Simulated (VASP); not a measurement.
**Al: single point with r2SCAN+D4**

Al:

```
Al
1.0
     2.81052    0.00000    0.00000
     1.40526    2.43398    0.00000
     1.40526    0.81133    2.29478
Al
1
Direct
  0.00000 0.00000 0.00000
```

| Property | Result |
| --- | --- |
| Program | VASP 6.6.1 |
| Task | single point |
| Functional | r2SCAN |
| Dispersion | D4 |
| Potentials or basis | VASP PAW PBE potentials, release 64 (Al) |
| Cutoff | 550 eV |
| k mesh | 7 × 7 × 7 |
| Occupations | gaussian, width 0.05 eV |
| Spin | no spin polarisation |
| Dipole correction | no |
| Further INCAR settings | ALGO = Normal; EDIFF = 1e-06; NBANDS = 8 |

* Pressure: -0.3 GPa
* Band gap on the k mesh: zero (an odd number of electrons rules out a gap without spin polarisation)
* Dispersion energy per atom: -0.124 eV

Levels at points of the mesh, in eV from the Fermi level:
| k point | band 1 | band 2 | band 3 | band 4 |
| --- | --- | --- | --- | --- |
| (0.00, 0.00, 0.00) | -12.26 | 13.53 | 13.53 | 13.53 |

Run time: 20 s on 1 thread of Intel(R) Xeon(R) Processor (Emerald Rapids) (shared host), peak memory 0.13 GiB.

Caveat: the k points lie up to 0.39 Å⁻¹ apart, too coarse for converged energies and pressures of a metal; the PAW data sets were made with another functional, which shifts forces and pressure a little.
